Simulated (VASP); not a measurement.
A run of VASP 6.6.1:

Contents of INCAR:

```
SYSTEM = CoCN
PREC = Accurate
ENCUT = 600
EDIFF = 1E-6
ISMEAR = 1
SIGMA = 0.061
LREAL = .False.
LASPH = .True.
NELM = 120
ALGO = Normal
ISIF = 2
LWAVE = .False.
LCHARG = .False.
GGA = PE
NBANDS = 16
GGA_COMPAT = .False.
```

KPOINTS

```
Automatic mesh
0
Gamma
  6 6 6
  0 0 0
```

Contents of POSCAR:

```
CoCN
1.0
    1.4019882300      0.8094382820      3.6070378002
   -1.4019882300      0.8094382820      3.6070378002
    0.0000000000     -1.6188765640      3.6070378002
Co C N
1 1 1
Direct
    0.9974950000      0.9974950000      0.9974950000
    0.5551223300      0.5551223300      0.5551223300
    0.4381660000      0.4381660000      0.4381660000
```

Potentials or basis: VASP PAW PBE potentials, release 64 (Co, C, N).

Run with:

```console
$ cat potpaw_PBE.64/Co/POTCAR potpaw_PBE.64/C/POTCAR potpaw_PBE.64/N/POTCAR > POTCAR
$ mpirun -np 1 vasp_std > vasp.out
```

Hardware: 1 thread of Intel Xeon 8481C, on a shared host.

**Question.** Estimate the wall time of this run.

**Answer.** It took 12 s on 1 thread of Intel Xeon 8481C, with other jobs on the host, peak memory 0.18 GiB. Counts: scf iterations 14, k points 32.
